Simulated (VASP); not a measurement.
# Al (Fd-3m) in VASP: settings compared, part 2 of 2

VASP 6.6.1. The steps go on from the part before.

**3. Electric field gradients, r2SCAN**

Contents of POSCAR:

```
Al
1.0
    0.0000000000      3.0230587045      3.0230587045
    3.0230587045      0.0000000000      3.0230587045
    3.0230587045      3.0230587045      0.0000000000
Al
2
Direct
    0.0000000000      0.0000000000      0.0000000000
    0.2500000000      0.2500000000      0.2500000000
```

Contents of INCAR.step1:

```
SYSTEM = Al
PREC = Accurate
ENCUT = 440
ISMEAR = -1
SIGMA = 0.08
LREAL = .False.
LASPH = .True.
NELM = 120
NBANDS = 10
GGA = PE
ALGO = Normal
EDIFF = 1E-5
LWAVE = .True.
LCHARG = .False.
GGA_COMPAT = .False.
```

Contents of INCAR.step2:

```
SYSTEM = Al
PREC = Accurate
ENCUT = 440
EDIFF = 1E-8
ISMEAR = -1
SIGMA = 0.08
LREAL = .False.
LASPH = .True.
NELM = 120
ALGO = Normal
ISIF = 2
LWAVE = .False.
LCHARG = .False.
METAGGA = R2SCAN
LMIXTAU = .True.
LEFG = .True.
NBANDS = 10
ISTART = 1
GGA_COMPAT = .False.
```

Contents of KPOINTS:

```
Automatic mesh
0
Gamma
  9 9 9
  0 0 0
```

Potentials or basis: VASP PAW PBE potentials, release 64 (Al).

Command:

```console
> cat potpaw_PBE.64/Al/POTCAR > POTCAR
> cp INCAR.step1 INCAR
> mpirun -np 1 vasp_std > vasp.out
> cp INCAR.step2 INCAR
> mpirun -np 1 vasp_std > vasp.out
```

OUTCAR:

```text
SYSTEM = Al
   PREC = Accurate
   ENCUT = 440
   EDIFF = 1E-8
   ISMEAR = -1
   LREAL = .False.
   LASPH = .True.
   NELM = 120
   ISIF = 2
   METAGGA = R2SCAN
   ISTART = 1

 ion  position               nearest neighbor table
   1  0.000  0.000  0.000-   2 2.62   2 2.62   2 2.62   2 2.62
   2  0.250  0.250  0.250-   1 2.62   1 2.62   1 2.62   1 2.62

  LATTYP: Found a face centered cubic cell.
 ALAT       =     6.0461174090

  Lattice vectors:

 A1 = (   0.0000000000,   3.0230587045,   3.0230587045)
 A2 = (   3.0230587045,   0.0000000000,   3.0230587045)
[... 527 lines left out ...]
  free  energy   TOTEN  =       -11.8580312001 eV

  energy  without entropy=      -11.8280459845  energy(sigma->0) =      -11.84303859

 Electric field gradients (V/A^2)
---------------------------------------------------------------------
 ion       V_xx      V_yy      V_zz      V_xy      V_xz      V_yz
---------------------------------------------------------------------
   1      -0.000    -0.000    -0.000    -0.000    -0.000    -0.000
   2      -0.000    -0.000    -0.000    -0.000    -0.000    -0.000
---------------------------------------------------------------------

 Electric field gradients after diagonalization (V/A^2)
 (convention: |V_zz| > |V_xx| > |V_yy|)
----------------------------------------------------------------------
 ion       V_xx      V_yy      V_zz     asymmetry (V_yy - V_xx)/ V_zz
----------------------------------------------------------------------
   1       0.000     0.000    -0.000       0.000
   2       0.000     0.000    -0.000       0.000
----------------------------------------------------------------------

           NMR quadrupolar parameters

 Cq : quadrupolar parameter    Cq=e*Q*V_zz/h
 eta: asymmetry parameters     (V_yy - V_xx)/ V_zz
 Q  : nuclear electric quadrupole moment in mb (millibarn)
----------------------------------------------------------------------
 ion       Cq(MHz)       eta       Q (mb)
----------------------------------------------------------------------
   1      -0.000       0.000       1.000
   2      -0.000       0.000       1.000
----------------------------------------------------------------------
```

OUTCAR.step1:

```text
SYSTEM = Al
   PREC = Accurate
   ENCUT = 440
   ISMEAR = -1
   LREAL = .False.
   LASPH = .True.
[... 535 lines left out ...]
      0.00000      0.00000      0.00000         0.000000      0.000000     -0.000000
      1.51153      1.51153      1.51153        -0.000000     -0.000000      0.000000
 -----------------------------------------------------------------------------------
    total drift:                               -0.000000     -0.000000     -0.000000

  FREE ENERGIE OF THE ION-ELECTRON SYSTEM (eV)
  ---------------------------------------------------
  free  energy   TOTEN  =        -6.0168446491 eV

  energy  without entropy=       -5.9840091879  energy(sigma->0) =       -6.00042692
```

Run time: 69 s. Hardware: 1 thread of Intel Xeon 8481C, shared host; peak memory 0.16 GiB.

What came out:

* Free energy: -11.8580 eV
* Pressure: -0.5 GPa
* Band gap on the k mesh: zero (bands 3 and 4 overlap by 3.27 eV)
* Largest electric field gradient by atom: under 0.05 V/Å² on every atom

Caveat: the PAW data sets were made with another functional, which shifts forces and pressure a little.

**4. Electric field gradients, PBEsol**

Contents of INCAR:

```
SYSTEM = Al
ALGO = Normal
EDIFF = 1E-8
ENCUT = 400
GGA = PS
GGA_COMPAT = .False.
ISIF = 2
ISMEAR = -1
LASPH = .True.
LCHARG = .False.
LEFG = .True.
LREAL = .False.
LWAVE = .False.
NBANDS = 10
NELM = 120
PREC = Accurate
SIGMA = 0.08
```

Contents of KPOINTS:

```
k-points
0
Gamma
  9 9 9
  0 0 0
```

POSCAR is that of step 3.

Potentials or basis: VASP PAW PBE potentials, release 64 (Al).

Command:

```console
> cat potpaw_PBE.64/Al/POTCAR > POTCAR
> mpirun -np 1 vasp_std > vasp.out
```

OUTCAR:

```text
SYSTEM = Al
   EDIFF = 1E-8
   ENCUT = 400
   GGA = PS
   ISIF = 2
   ISMEAR = -1
   LASPH = .True.
   LREAL = .False.
   NELM = 120
   PREC = Accurate

 ion  position               nearest neighbor table
   1  0.000  0.000  0.000-   2 2.62   2 2.62   2 2.62   2 2.62
   2  0.250  0.250  0.250-   1 2.62   1 2.62   1 2.62   1 2.62

  LATTYP: Found a face centered cubic cell.
 ALAT       =     6.0461174090

  Lattice vectors:

 A1 = (   0.0000000000,   3.0230587045,   3.0230587045)
 A2 = (   3.0230587045,   0.0000000000,   3.0230587045)
 A3 = (   3.0230587045,   3.0230587045,   0.0000000000)

Analysis of symmetry for initial positions (statically):
=====================================================================
 Subroutine PRICEL returns:
 Original cell was already a primitive cell.

 Routine SETGRP: Setting up the symmetry group for a
 face centered cubic supercell.

 Subroutine GETGRP returns: Found 48 space group operations
[... 500 lines left out ...]
  volume of cell :       55.25
      direct lattice vectors                 reciprocal lattice vectors
     0.000000000  3.023058704  3.023058704    -0.165395399  0.165395399  0.165395399
     3.023058704  0.000000000  3.023058704     0.165395399 -0.165395399  0.165395399
     3.023058704  3.023058704  0.000000000     0.165395399  0.165395399 -0.165395399

 POSITION                                       TOTAL-FORCE (eV/Angst)
 -----------------------------------------------------------------------------------
      0.00000      0.00000      0.00000         0.000000      0.000000      0.000000
      1.51153      1.51153      1.51153        -0.000000     -0.000000     -0.000000
 -----------------------------------------------------------------------------------
    total drift:                                0.000000      0.000000     -0.000000

  FREE ENERGIE OF THE ION-ELECTRON SYSTEM (eV)
  ---------------------------------------------------
  free  energy   TOTEN  =        -6.5171427135 eV

  energy  without entropy=       -6.4846334176  energy(sigma->0) =       -6.50088807

 Electric field gradients (V/A^2)
---------------------------------------------------------------------
 ion       V_xx      V_yy      V_zz      V_xy      V_xz      V_yz
---------------------------------------------------------------------
   1       0.000    -0.000     0.000     0.000     0.000     0.000
   2       0.000    -0.000    -0.000     0.000     0.000     0.000
---------------------------------------------------------------------

 Electric field gradients after diagonalization (V/A^2)
 (convention: |V_zz| > |V_xx| > |V_yy|)
----------------------------------------------------------------------
 ion       V_xx      V_yy      V_zz     asymmetry (V_yy - V_xx)/ V_zz
----------------------------------------------------------------------
   1      -0.000    -0.000     0.000       0.000
   2      -0.000    -0.000     0.000       0.000
----------------------------------------------------------------------

           NMR quadrupolar parameters

 Cq : quadrupolar parameter    Cq=e*Q*V_zz/h
 eta: asymmetry parameters     (V_yy - V_xx)/ V_zz
 Q  : nuclear electric quadrupole moment in mb (millibarn)
----------------------------------------------------------------------
 ion       Cq(MHz)       eta       Q (mb)
----------------------------------------------------------------------
   1       0.000       0.000       1.000
   2       0.000       0.000       1.000
----------------------------------------------------------------------
```

OSZICAR:

```text
N       E                     dE             d eps       ncg     rms          rms(c)
DAV:   1    -0.516946299138E+00   -0.51695E+00   -0.16024E+03   708   0.322E+02
DAV:   2    -0.639162592590E+01   -0.58747E+01   -0.55797E+01   944   0.439E+01
DAV:   3    -0.652262395172E+01   -0.13100E+00   -0.12952E+00   890   0.562E+00
DAV:   4    -0.652398726216E+01   -0.13633E-02   -0.13631E-02   850   0.690E-01
DAV:   5    -0.652401505361E+01   -0.27791E-04   -0.27791E-04   844   0.916E-02    0.161E+00
DAV:   6    -0.652020870354E+01    0.38064E-02   -0.12600E-03   814   0.165E-01    0.979E-01
DAV:   7    -0.651711636436E+01    0.30923E-02   -0.36786E-03   776   0.287E-01    0.126E-01
DAV:   8    -0.651714349451E+01   -0.27130E-04   -0.19984E-04   800   0.713E-02    0.294E-02
DAV:   9    -0.651714281797E+01    0.67653E-06   -0.67634E-06   858   0.155E-02    0.128E-02
DAV:  10    -0.651714278901E+01    0.28968E-07   -0.10875E-06   792   0.542E-03    0.354E-04
DAV:  11    -0.651714276507E+01    0.23933E-07   -0.47253E-08   830   0.117E-03    0.419E-04
DAV:  12    -0.651714271956E+01    0.45514E-07   -0.28101E-09   414   0.303E-04    0.661E-04
DAV:  13    -0.651714271354E+01    0.60231E-08   -0.21315E-10   388   0.834E-05
   1 F= -.65171427E+01 E0= -.65008881E+01  d E =-.325093E-01
```

Run time: 10 s. Hardware: 1 thread of Intel Xeon 8481C, shared host; peak memory 0.15 GiB.

Results:

```yaml
Free_energy: -6.5171 eV
Pressure: -0.9 GPa
Band_gap_on_the_k_mesh: zero (bands 3 and 4 overlap by 3.12 eV)
Largest_electric_field_gradient_by_atom: under 0.05 V/Å² on every atom
```

Caveat: the PAW data sets were made with another functional, which shifts forces and pressure a little.
